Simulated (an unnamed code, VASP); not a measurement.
## Cu: VASP beside the unnamed code

The input POSCAR:

```
Cu
1.0
    2.5837974578      0.0000000000      0.0000000000
   -1.2918987289      2.2376342367      0.0000000000
    0.0000000000      0.0000000000      4.1932301247
Cu
2
Direct
    0.6666666667      0.3333333333      0.7500000000
    0.3333333333      0.6666666667      0.2500000000
```

INCAR.step1

```
PREC = Accurate
ENCUT = 900
ISMEAR = -1
SIGMA = 0.05
LREAL = F
LASPH = T
NELM = 120
NBANDS = 26
GGA = PE
ALGO = Normal
EDIFF = 1E-5
LWAVE = T
LCHARG = F
GGA_COMPAT = F
```

Contents of INCAR.step2:

```
PREC = Accurate
ENCUT = 900
EDIFF = 1E-6
ISMEAR = -1
SIGMA = 0.05
LREAL = F
LASPH = T
NELM = 120
ALGO = Normal
ISIF = 2
LWAVE = F
LCHARG = T
METAGGA = R2SCAN
LMIXTAU = T
LELF = T
LVHAR = T
NBANDS = 26
ISTART = 1
GGA_COMPAT = F
```

The input KPOINTS:

```
Automatic mesh
0
Gamma
  12 12 7
```

The input input.yaml:

```yaml
crystal:
  lattice:
    - [2.5837974578, 0.0, 0.0]
    - [-1.2918987289, 2.2376342367, 0.0]
    - [0.0, 0.0, 4.1932301247]
  atoms:
    - { symbol: Cu, position: [0.6666666667, 0.3333333333, 0.75] }
    - { symbol: Cu, position: [0.3333333333, 0.6666666667, 0.25] }
hamiltonian:
  xc: r2scan
  pseudopotentials: { kind: paw }
kpoints:
  mp_grid: { grid: [12, 12, 7] }
scf:
  occupations: { method: fermi_dirac, width: 0.05 }
output:
  forces: true
  stress: true
  eigenvalues: true
```

Alike in both runs: task single point; functional r2SCAN; k mesh 12 × 12 × 7; occupations fermi-dirac, width 0.05 eV; no spin polarisation.

```csv
,VASP,unnamed code
version,VASP 6.6.1,unnamed code
potentials or method,"VASP PAW PBE potentials, release 64 (Cu_sv_GW)",unnamed-code PAW
plane-wave cutoff (eV),900,500
valence electrons in the cell,38,38
```

The unnamed code gave:

```
gap on the k mesh at the Fermi level (eV)                     : none
pressure (GPa)                                                : -7.8
traceless stress, the component that is largest in VASP (GPa) : -0.08
```

**Question.** What did VASP give for the same quantities?

**Answer.** gap on the k mesh at the Fermi level (eV): none; pressure (GPa): -8.6; traceless stress, the component that is largest in VASP (GPa): -0.13.

VASP's potentials were made for PBE, not for r2SCAN. A gap of «none» marks a metal or a gap that the smearing closes.

Time and hardware:

- unnamed code: 4.8 s of wall time on 2 threads of an Arm Neoverse N1, started by `dft run input.yaml --threads 2 --pin off --max-ram 5632MiB --backend cpu --events-out ev --progress --plain --runs-dir out`.

Each run was timed once on a shared host, so it is rough. A run may also have computed things that aren't shown. The unnamed code was a development build.
